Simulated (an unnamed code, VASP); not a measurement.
# One calculation of Mg2Sn, two programs

The input INCAR:

```
SYSTEM = Mg2Sn
PREC = Accurate ; ENCUT = 600
EDIFF = 1E-7 ; ISMEAR = 0
SIGMA = 0.1 ; LREAL = .False.
LASPH = .True. ; NELM = 120
ALGO = Normal ; ISIF = 3
LWAVE = .False. ; LCHARG = .False.
IBRION = 2 ; NSW = 100
EDIFFG = -0.002 ; GGA_COMPAT = .False.
NELMIN = 4
```

File KPOINTS:

```
regular mesh
0
Gamma
  12 12 12
  0 0 0
```

The input POSCAR:

```
Mg2Sn
1.0
    0.0000000000      3.3801536900      3.3801536900
    3.3801536900      0.0000000000      3.3801536900
    3.3801536900      3.3801536900      0.0000000000
Mg Sn
2 1
Direct
    0.2500000000      0.2500000000      0.2500000000
    0.7500000000      0.7500000000      0.7500000000
    0.0000000000      0.0000000000      0.0000000000
```

Input for the unnamed code:

```yaml
crystal:
  lattice:
    - [0.0, 3.38015369, 3.38015369]
    - [3.38015369, 0.0, 3.38015369]
    - [3.38015369, 3.38015369, 0.0]
  atoms:
    - { symbol: Mg, position: [0.25, 0.25, 0.25] }
    - { symbol: Mg, position: [0.75, 0.75, 0.75] }
    - { symbol: Sn, position: [0.0, 0.0, 0.0] }
basis:
  ecutwfc: 420
kpoints:
  mp_grid: { grid: [12, 12, 12] }
hamiltonian:
  xc: lda
  pseudopotentials: { kind: paw, paw: { folder: soft_1 } }
scf:
  occupations: { method: gaussian, width: 0.1 }
output:
  forces: true
  stress: true
  eigenvalues: true
  write_density: true
  write_potential: true
  elf: true
  volumetric_format: npy
relax:
  adjacent_minimum: "off"
  f_tol: 0.002
  max_steps: 80
  cell: { stress_tol: 0.02 }
```

Alike in both runs: task relaxation of cell and atoms; functional LDA; k mesh 12 × 12 × 12; occupations gaussian, width 0.1 eV; no spin polarisation.

|  | VASP | unnamed code |
| --- | --- | --- |
| version | VASP 6.6.1 | unnamed code |
| potentials or method | VASP PAW LDA potentials, release 64 (Mg, Sn_d) | scalar-relativistic, plane waves, PAW |
| plane-wave cutoff (eV) | 600 | 420 |
| valence electrons in the cell | 18 | 34 |

```tsv
	VASP	unnamed code	unnamed code less VASP
gap on the k mesh at the Fermi level, each at its own relaxed structure (eV)	none	none	-
relaxed volume (Å³/atom)	24.52	24.67	+0.151
relaxed length of the cell vector where the two differ most in proportion (Å)	4.703	4.712	+0.0096
```

The unnamed code warns that its potentials were made for another functional, while VASP's fit it. LDA's correlation is that of Perdew and Zunger in VASP and of Perdew and Wang (1992) in the unnamed code. A gap of «none» marks a metal or a gap that the smearing closes. VASP's potentials hold 18 valence electrons a cell and the unnamed code's 34, so a difference there can come from the potentials and not from the codes.

Time and hardware:

|  | unnamed code | VASP |
| --- | --- | --- |
| wall time | 18 s | not given |
| run on | 2 threads | 1 core |
| processor | Intel Xeon Platinum 8259CL (Skylake/Cascade Lake) | Intel Xeon 8259CL |
| launch command | `dft run input.yaml --threads 2 --pin off --max-ram 5120MiB --backend cpu --events-out ev --progress --plain --runs-dir out` | `mpirun -np 1 vasp_std > vasp.out` |

Each time is that of a single run on a host shared with other jobs, which can slow it. The unnamed code's time covers its whole relaxation, of 4 steps. The unnamed code was a development build. These times show the scale of the cost.
